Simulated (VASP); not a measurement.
# In2O3 (R-3c) in VASP: a series of runs

In2O3 is run at these levels: PBE; tasks: single point.

Program: VASP 6.6.1. These are calculated values, not measurements. Logs are shortened: lines on timing, memory, paths and dates and some standing lists are left out, and cuts for length are marked.

### 1 The cell of the first run

It takes space group R-3c (No. 167, trigonal). Conventional cell: a = 5.575 Å, b = 5.575 Å, c = 14.066 Å, α = 90.00°, β = 90.00°, γ = 120.00°. In (site symmetry 3) has 6 O at 2.14 to 2.24 Å within 2.8 Å. Within 2.9 Å of O (site symmetry 2) lie 4 In at 2.14 to 2.24 Å and 4 O at 2.86 to 2.89 Å.

### 2 Single point, PBE (engineering shear strain xy +0.0000, normal strain along z -0.0467)

Input file INCAR:

```
PREC = Accurate
ENCUT = 600
EDIFF = 1E-6
ISMEAR = 0
SIGMA = 0.05
LREAL = False
LASPH = True
NELM = 120
ALGO = Normal
ISIF = 2
LWAVE = False
LCHARG = False
GGA = PE
NBANDS = 55
GGA_COMPAT = False
```

Input file KPOINTS:

```
Automatic mesh
0
Gamma
  6 6 6
```

Input file POSCAR:

```
In2O3
1.0
    2.7875465222      1.6093907350      4.6887383198
   -2.7875465222      1.6093907350      4.6887383198
    0.0000000000     -3.2187814699      4.6887383199
In O
4 6
Direct
    0.3572021370      0.3572021370      0.3572021370
    0.1427978630      0.1427978630      0.1427978630
    0.6427978630      0.6427978630      0.6427978630
    0.8572021370      0.8572021370      0.8572021370
    0.5465056545      0.9534943455      0.2500000000
    0.2500000000      0.5465056545      0.9534943455
    0.9534943455      0.2500000000      0.5465056545
    0.4534943455      0.0465056545      0.7500000000
    0.7500000000      0.4534943455      0.0465056545
    0.0465056545      0.7500000000      0.4534943455
```

Potentials or basis: VASP PAW PBE potentials, release 64 (In_d, O).

Started as:

```bash
> cat potpaw_PBE.64/In_d/POTCAR potpaw_PBE.64/O/POTCAR > POTCAR
> mpirun -np 1 vasp_std > vasp.out
```

OUTCAR:

```text
PREC = Accurate
   ENCUT = 600
   EDIFF = 1E-6
   ISMEAR = 0
   LREAL = False
   LASPH = True
   NELM = 120
   ISIF = 2
   GGA = PE

 ion  position               nearest neighbor table
   1  0.357  0.357  0.357-   9 2.14  10 2.14   8 2.14   7 2.24   5 2.24   6 2.24   2 3.02   3 3.29
                             3 3.29   3 3.29   2 3.63   2 3.63   2 3.63   4 3.98   4 3.98   4 3.98
   2  0.143  0.143  0.143-  10 2.14   9 2.14   8 2.14   6 2.24   5 2.24   7 2.24   1 3.02   4 3.29
                             4 3.29   4 3.29   1 3.63   1 3.63   1 3.63   3 3.98   3 3.98   3 3.98
   3  0.643  0.643  0.643-   6 2.14   7 2.14   5 2.14  10 2.24   8 2.24   9 2.24   4 3.02   1 3.29
                             1 3.29   1 3.29   4 3.63   4 3.63   4 3.63   2 3.98   2 3.98   2 3.98
   4  0.857  0.857  0.857-   7 2.14   6 2.14   5 2.14   9 2.24   8 2.24  10 2.24   3 3.02   2 3.29
                             2 3.29   2 3.29   3 3.63   3 3.63   3 3.63   1 3.98   1 3.98   1 3.98
   5  0.547  0.953  0.250-   3 2.14   4 2.14   1 2.24   2 2.24
   6  0.250  0.547  0.953-   3 2.14   4 2.14   2 2.24   1 2.24
   7  0.953  0.250  0.547-   4 2.14   3 2.14   1 2.24   2 2.24
   8  0.453  0.047  0.750-   1 2.14   2 2.14   3 2.24   4 2.24
   9  0.750  0.453  0.047-   1 2.14   2 2.14   4 2.24   3 2.24
  10  0.047  0.750  0.453-   2 2.14   1 2.14   3 2.24   4 2.24

  LATTYP: Found a trigonal (rhomboedric) cell.
 ALAT       =     5.6872507579
 COS(alpha) =     0.5195264448

  Lattice vectors:

 A1 = (   2.7875465222,   1.6093907350,   4.6887383198)
 A2 = (  -2.7875465222,   1.6093907350,   4.6887383198)
 A3 = (   0.0000000000,  -3.2187814699,   4.6887383199)

Analysis of symmetry for initial positions (statically):
=====================================================================
 Subroutine PRICEL returns:
 Original cell was already a primitive cell.

 Routine SETGRP: Setting up the symmetry group for a
 trigonal (rhombohedral) supercell.

 Subroutine GETGRP returns: Found 12 space group operations
 (whereof  6 operations were pure point group operations)
 out of a pool of 12 trial point group operations.

The static configuration has the point symmetry S_6 .
 The point group associated with its full space group is D_3d.

Analysis of symmetry for dynamics (positions and initial velocities):
=====================================================================
 Subroutine PRICEL returns:
 Original cell was already a primitive cell.

 Routine SETGRP: Setting up the symmetry group for a
 trigonal (rhombohedral) supercell.

 Subroutine GETGRP returns: Found 12 space group operations
 (whereof  6 operations were pure point group operations)
 out of a pool of 12 trial point group operations.
[... 125 lines left out ...]
   ISYM   =      2    0-nonsym 1-usesym 2-fastsym
   POTIM  = 0.5000    time-step for ionic-motion
   TEBEG  =    0.0;   TEEND  =   0.0 temperature during run
   PSTRESS=    0.0 pullay stress
   NELECT =      88.0000    total number of electrons
   NUPDOWN=      -1.0000    fix difference up-down
   EMIN   =  10.00;   EMAX   =-10.00  energy-range for DOS
   EFERMI =   0.00;   METHOD = LEGACY
   ISMEAR =     0;   SIGMA  =   0.05  broadening in eV -4-tet -1-fermi 0-gaus
   EFERMI_NEDOS =   21; number of points for ismear=-14 and -15
   IALGO  =     38    algorithm
   IMIX   =      4    mixing-type and parameters
     AMIX     =   0.40;   BMIX     =  1.00
     AMIX_MAG =   1.60;   BMIX_MAG =  1.00
  volume/ion in A,a.u.               =      12.62        85.17
  Fermi-wavevector in a.u.,A,eV,Ry     =   1.451684  2.743285 28.672734  2.107387
  Thomas-Fermi vector in A             =   2.569153
   LORBIT       =      0    0 simple, 1 ext, 2 COOP (PROOUT), +10 PAW based schemes
   GGA     = PE    functional components
   LHFCALC =     F    Hartree Fock is set to
   AEXX    =    0.0000 exact exchange contribution
   IVDW    =     0    specifies the selected vdW correction
   LEPSILON=     F    determine dielectric tensor
   LRPA    =     F    only Hartree local field effects (RPA)
 non-spin polarized calculation
 Gauss-broadening in eV      SIGMA  =   0.05
  energy-cutoff  :      600.00
  volume of cell :      126.21
 maximum number of plane-waves:      4231
 NGX is ok and might be reduce to    48

 number of electron      87.9999998 magnetization

 Free energy of the ion-electron system (eV)
  ---------------------------------------------------
  ext. energy  EPLUGINS =         0.00000000
  ---------------------------------------------------
  free energy    TOTEN  =       -55.23935787 eV

  energy without entropy =      -55.23935787  energy(sigma->0) =      -55.23935787

 E-fermi :   5.9033     XC(G=0): -11.2397

 val. band max:        5.6588064880   @ k =   0.3333   0.0000   0.0000
 cond. band min:       6.8528982667   @ k =   0.0000   0.0000   0.0000
 fundamental gap:      1.1940917787
 Fermi energy:         5.9033068433

 k-point     1 :       0.0000    0.0000    0.0000
  band No.  band energies     occupation
      1     -12.0054      2.00000
      2     -11.1029      2.00000
      3     -11.1029      2.00000
      4     -10.9063      2.00000
      5     -10.9063      2.00000
      6     -10.7160      2.00000
[... 1381 lines left out ...]
     54      16.2065      0.00000
     55      16.7561      0.00000

 [... further k-points ...]
[... 5 lines left out ...]
  --------------------------------------------------------------------------------------
  -------------------------------------------------------------------------------------
  Total        4.3743339      4.3743339      9.8232147     -0.0000000     -0.0000000      0.0000000
  in kB       55.5305076     55.5305076    124.7019802     -0.0000000     -0.0000000      0.0000000
  external PRESSURE =      78.5876651 kB  Pullay stress =       0.0000000 kB

 VOLUME and BASIS-vectors are now :
 -----------------------------------------------------------------------------
  energy-cutoff  :      600.00
  volume of cell :      126.21
      direct lattice vectors                 reciprocal lattice vectors
     2.787546522  1.609390735  4.688738320     0.179369204  0.103558858  0.071092330
    -2.787546522  1.609390735  4.688738320    -0.179369204  0.103558858  0.071092330
     0.000000000 -3.218781470  4.688738320     0.000000000 -0.207117716  0.071092330

 POSITION                                       TOTAL-FORCE (eV/Angst)
 -----------------------------------------------------------------------------------
      0.00000      0.00000      5.02448        -0.000000      0.000000      0.534019
      0.00000      0.00000      2.00863        -0.000000     -0.000000     -0.534019
      0.00000      0.00000      9.04173        -0.000000     -0.000000     -0.534019
      0.00000      0.00000     12.05759        -0.000000      0.000000      0.534019
     -1.13450      1.60939      8.20529         0.108551      0.000000      0.000000
     -0.82652     -1.78720      8.20529        -0.054276      0.094008     -0.000000
      1.96102      0.17781      8.20529        -0.054276     -0.094008      0.000000
      1.13450     -1.60939      5.86092        -0.108551     -0.000000      0.000000
      0.82652      1.78720      5.86092         0.054276     -0.094008      0.000000
     -1.96102     -0.17781      5.86092         0.054276      0.094008     -0.000000
 -----------------------------------------------------------------------------------
    total drift:                                0.000000     -0.000000      0.000000

  FREE ENERGIE OF THE ION-ELECTRON SYSTEM (eV)
  ---------------------------------------------------
  free  energy   TOTEN  =       -55.2393578674 eV

  energy  without entropy=      -55.2393578674  energy(sigma->0) =      -55.23935787
```

stdout:

```text
POSCAR found type information on POSCAR InO
 POSCAR found :  2 types and      10 ions
 scaLAPACK will be used
 LDA part: xc-table for (Slater+PW92), standard interpolation
 POSCAR, INCAR and KPOINTS ok, starting setup
 FFT: planning ... GRIDC
 FFT: planning ... GRID_SOFT
 FFT: planning ... GRID
 WAVECAR not read
 entering main loop
```

It took 9.1 min on 1 thread of AMD EPYC 9755, shared host; peak memory 0.39 GiB.

Results:

```yaml
Free_energy: -55.2394 eV
Pressure: 7.9 GPa
Largest_force: 0.534 eV/Å
Band_gap_on_the_k_mesh: 1.19 eV (least direct gap 1.33 eV)
```

Forces on the atoms (eV/Å):
```
In   0.000  0.000  0.534
In   0.000  0.000 -0.534
In   0.000  0.000 -0.534
In   0.000  0.000  0.534
O    0.109  0.000  0.000
O   -0.054  0.094  0.000
O   -0.054 -0.094  0.000
O   -0.109  0.000  0.000
O    0.054 -0.094  0.000
O    0.054  0.094  0.000
```

Stress tensor (GPa, compression positive):
```
 5.55  0.00  0.00
 0.00  5.55  0.00
 0.00  0.00 12.47
```

Caveat: the cell differs from its parent crystal (engineering shear strain xy +0.0000, normal strain along z -0.0467); the stress differs along the axes, from 6 to 12 GPa; spin-orbit coupling is left out, which moves the levels of the heavy elements.

### 3 Single point, PBE (engineering shear strain xy +0.0000, normal strain along z -0.0233)

Input file INCAR:

```
SYSTEM = In2O3
PREC = Accurate ; ENCUT = 600
EDIFF = 1E-6 ; ISMEAR = 0
SIGMA = 0.05 ; LREAL = .False.
LASPH = .True. ; NELM = 120
ALGO = Normal ; ISIF = 2
LWAVE = .False. ; LCHARG = .False.
GGA = PE ; NBANDS = 55
GGA_COMPAT = .False.
```

Input file KPOINTS:

```
Automatic mesh
0
Gamma
  6 6 6
  0 0 0
```

Edit POSCAR of step 2 so:

```diff
@@ -2,5 +2,5 @@
 1.0
-    2.7875465222      1.6093907350      4.6887383198
-   -2.7875465222      1.6093907350      4.6887383198
-    0.0000000000     -3.2187814699      4.6887383199
+    2.7875465222      1.6093907350      4.8038295573
+   -2.7875465222      1.6093907350      4.8038295573
+    0.0000000000     -3.2187814699      4.8038295573
 In O
```

Potentials or basis: VASP PAW PBE potentials, release 64 (In_d, O).

Started as:

```bash
> cat potpaw_PBE.64/In_d/POTCAR potpaw_PBE.64/O/POTCAR > POTCAR
> mpirun -np 1 vasp_std > vasp.out
```

Run time: 5.9 min. Hardware: 1 thread of AMD EPYC 9755, shared host; peak memory 0.39 GiB.

It converged, with:

```
Free energy            : -55.4231 eV
Pressure               : 3.8 GPa
Largest force          : 0.229 eV/Å
Band gap on the k mesh : 1.08 eV (least direct gap 1.19 eV)
```

Forces on the atoms (eV/Å):
```
In   0.000  0.000  0.229
In   0.000  0.000 -0.229
In   0.000  0.000 -0.229
In   0.000  0.000  0.229
O    0.038  0.000  0.000
O   -0.019  0.033  0.000
O   -0.019 -0.033  0.000
O   -0.038  0.000  0.000
O    0.019 -0.033  0.000
O    0.019  0.033  0.000
```

Stress tensor (GPa, compression positive):
```
2.74 0.00 0.00
0.00 2.74 0.00
0.00 0.00 5.99
```

Levels at points of the mesh, in eV from the valence-band top:
| k point | band 40 | band 41 | band 42 | band 43 | band 44 | band 45 | band 46 | band 47 | band 48 | band 49 |
| --- | --- | --- | --- | --- | --- | --- | --- | --- | --- | --- |
| (0.00, 0.00, 0.00) | -0.35 | -0.25 | -0.25 | -0.11 | -0.11 | 1.08 | 5.37 | 6.06 | 6.95 | 8.97 |
| (0.50, 0.00, 0.00) | -0.91 | -0.70 | -0.70 | -0.06 | -0.06 | 4.76 | 4.76 | 5.69 | 5.69 | 8.23 |
| (0.50, 0.50, 0.00) | -0.86 | -0.57 | -0.32 | -0.09 | -0.05 | 4.99 | 5.29 | 6.23 | 6.26 | 7.23 |
| (0.50, 0.50, 0.50) | -1.07 | -0.24 | -0.24 | -0.24 | -0.24 | 4.24 | 4.24 | 6.89 | 6.89 | 8.16 |

Caveat: the cell differs from its parent crystal (engineering shear strain xy +0.0000, normal strain along z -0.0233); the cell stands under pressure; spin-orbit coupling is left out, which moves the levels of the heavy elements. A k mesh can miss the band edges.

### 4 Single point, PBE

This run uses another cell than the first one, of 13.24 Å³/atom.

Input file INCAR:

```
PREC = Accurate
ENCUT = 600
EDIFF = 1E-6
ISMEAR = 0
SIGMA = 0.05
LREAL = False
LASPH = True
NELM = 120
ALGO = Normal
ISIF = 2
LWAVE = False
LCHARG = True
GGA = PE
LELF = True
LVHAR = True
NBANDS = 55
GGA_COMPAT = False
```

Input file KPOINTS:

```
Automatic mesh
0
Gamma
  6 6 6
```

Edit POSCAR of step 3 so:

```diff
@@ -2,5 +2,5 @@
 1.0
-    2.7875465222      1.6093907350      4.8038295573
-   -2.7875465222      1.6093907350      4.8038295573
-    0.0000000000     -3.2187814699      4.8038295573
+    2.7875465222      1.6093907350      4.9184289519
+   -2.7875465222      1.6093907350      4.9184289519
+    0.0000000000     -3.2187814699      4.9184289519
 In O
```

Started as:

```bash
> cat potpaw_PBE.64/In_d/POTCAR potpaw_PBE.64/O/POTCAR > POTCAR
> mpirun -np 1 vasp_std > vasp.out
```

Run time: 8.7 min. Hardware: 1 thread of AMD EPYC 9755, shared host; peak memory 0.38 GiB.

Results (log left out):

- Free energy: -55.4879 eV
- Pressure: 0.3 GPa
- Largest force: 0.010 eV/Å
- Band gap on the k mesh: 0.96 eV (least direct gap 1.04 eV)

Forces on the atoms (eV/Å):
```
In   0.000  0.000 -0.010
In   0.000  0.000  0.010
In   0.000  0.000  0.010
In   0.000  0.000 -0.010
O   -0.008  0.000  0.000
O    0.004 -0.007  0.000
O    0.004  0.007  0.000
O    0.008  0.000  0.000
O   -0.004  0.007  0.000
O   -0.004 -0.007  0.000
```

Stress tensor (GPa, compression positive):
```
0.36 0.00 0.00
0.00 0.36 0.00
0.00 0.00 0.22
```

Levels at points of the mesh, in eV from the valence-band top:
| k point | band 40 | band 41 | band 42 | band 43 | band 44 | band 45 | band 46 | band 47 | band 48 | band 49 |
| --- | --- | --- | --- | --- | --- | --- | --- | --- | --- | --- |
| (0.00, 0.00, 0.00) | -0.35 | -0.24 | -0.24 | -0.08 | -0.08 | 0.96 | 5.32 | 5.85 | 6.95 | 8.85 |
| (0.50, 0.00, 0.00) | -0.84 | -0.72 | -0.72 | -0.06 | -0.06 | 4.62 | 4.62 | 5.55 | 5.55 | 8.18 |
| (0.50, 0.50, 0.00) | -0.79 | -0.52 | -0.35 | -0.10 | -0.05 | 4.81 | 5.19 | 6.06 | 6.21 | 7.11 |
| (0.50, 0.50, 0.50) | -1.04 | -0.19 | -0.19 | -0.19 | -0.19 | 4.10 | 4.10 | 6.72 | 6.72 | 8.09 |

Caveat: spin-orbit coupling is left out, which moves the levels of the heavy elements. A k mesh can miss the band edges.

### 5 Summary

```csv
cell,gap on the mesh (eV),pressure (GPa),largest force (eV/Å)
"a = 5.687 Å, angles 58.7°, 10 atoms",1.19,7.9,0.53
"a = 5.783 Å, angles 57.6°, 10 atoms",1.08,3.8,0.23
"a = 5.878 Å, angles 56.6°, 10 atoms",0.96,0.3,0.01
```

Alike in all rows: task single point; level PBE; potentials or basis VASP PAW PBE potentials, release 64 (In_d, O); no spin polarisation; k mesh 6 × 6 × 6; cutoff (eV) 600; smearing gaussian 0.05 eV.

Caveats: spin-orbit coupling is left out, which moves the levels of the heavy elements; the stress differs along the axes, from 6 to 12 GPa (at least some runs); the cell stands under pressure (at least some runs).

Total energies depend on the potentials used, so only differences within one code and one set of settings carry meaning.
